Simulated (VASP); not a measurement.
Wanted: the native input for a VASP 6.6.1 run.

| Item | Value |
| --- | --- |
| Task | single point |
| Functional | LDA |
| Potentials or basis | VASP PAW LDA potentials, release 64 (H) |
| Cutoff | 400 eV |
| k mesh | 1 × 1 × 1 |
| Occupations | gaussian, width 0.01 eV |
| Spin | no spin polarisation |
| Dipole correction | no |
| Further INCAR settings | ALGO = Normal; EDIFF = 1e-06; NBANDS = 8; NELMDL = -8 |

The structure of H2 lies in POSCAR:

```
H
1.0
   10.0000000000      0.0000000000      0.0000000000
    0.0000000000     10.5000000000      0.0000000000
    0.0000000000      0.0000000000     11.0000000000
H
2
Direct
    0.5000000000      0.5000000000      0.4652160604
    0.5000000000      0.5000000000      0.5347839396
```

The input as run:

INCAR

```
SYSTEM = H
ALGO     = Normal         ! electronic algorithm
EDIFF    = 1E-6           ! SCF threshold, eV
ENCUT    = 400            ! plane-wave cutoff, eV
GGA_COMPAT= .False.      
ISIF     = 2              ! what is computed and relaxed
ISMEAR   = 0              ! smearing method
LASPH    = .True.         ! aspherical terms in the spheres
LCHARG   = .True.         ! write CHGCAR
LELF     = .True.         ! ELF
LREAL    = .False.        ! projectors in reciprocal space
LVHAR    = .True.       
LWAVE    = .False.        ! write WAVECAR
NBANDS   = 8              ! bands
NELM     = 120            ! most SCF steps
NELMDL   = -8           
PREC     = Accurate       ! precision mode
SIGMA    = 0.01           ! smearing width, eV
```

KPOINTS

```
k-points
0
Gamma
  1 1 1
  0 0 0
```

Potentials or basis: VASP PAW LDA potentials, release 64 (H).

The run is started by

```console
$ cat potpaw_LDA.64/H/POTCAR > POTCAR
$ mpirun -np 1 vasp_gam > vasp.out
```

Results of the run:

- Largest force: 0.044 eV/Å
- Gap between the frontier levels: 10.00 eV

Run time: 13 s on 1 thread of AMD EPYC 9R45 96-Core Processor (Zen 5) (shared host), peak memory 0.43 GiB.
